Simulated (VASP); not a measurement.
A run of VASP 6.6.1:

File INCAR:

```
SYSTEM = ZnMo59S119
ALGO = Normal
EDIFF = 1E-6
ENCUT = 400
GGA = PE
GGA_COMPAT = .False.
ISIF = 2
ISMEAR = -1
LASPH = .True.
LCHARG = .True.
LELF = .True.
LREAL = Auto
LUSENCCL = .False.
LVHAR = .True.
LWAVE = .False.
NBANDS = 871
NELM = 120
PREC = Accurate
SIGMA = 0.01
```

The input KPOINTS:

```
k-points
0
Gamma
  1 1 1
  0 0 0
```

POSCAR

```
ZnMo59S119
1.0
   15.6116446600      0.0000001400      0.0000000000
   -0.0000001500     16.2240970400      0.0000000000
    0.0000000000      0.0000000000     12.0827026900
Mo S Zn
59 119 1
Direct
   -0.0008015790      0.2226353794      0.2508892321
    0.0997985826      0.0558847117      0.2510262876
   -0.0006151808      0.1114534754      0.7509703940
    0.0993086299      0.2781008999      0.7509623660
    0.0013685351      0.5561033676      0.2504535680
    0.0986317004      0.3892506912      0.2503482108
[... 171 lines left out ...]
    0.9010936675      0.9452607338      0.1204579834
    0.6281126873      0.5401928311      0.2441542324
```

Potentials or basis: VASP PAW PBE potentials, release 64 (Mo_sv, S, Zn).

The run is started by

```console
$ cat potpaw_PBE.64/Mo_sv/POTCAR potpaw_PBE.64/S/POTCAR potpaw_PBE.64/Zn/POTCAR > POTCAR
$ mpirun -np 1 vasp_gam > vasp.out
```

Hardware: 1 × NVIDIA H100 80GB with 1 thread of AMD EPYC 7R13 Processor (Zen 3), with other jobs on the host.

Q: Estimate the wall time of this run.

A: Run time: 7.4 min on 1 × NVIDIA H100 80GB with 1 thread of AMD EPYC 7R13 Processor (Zen 3) (shared host), peak memory 2.5 GiB. Counts: scf iterations 21, k points 1.
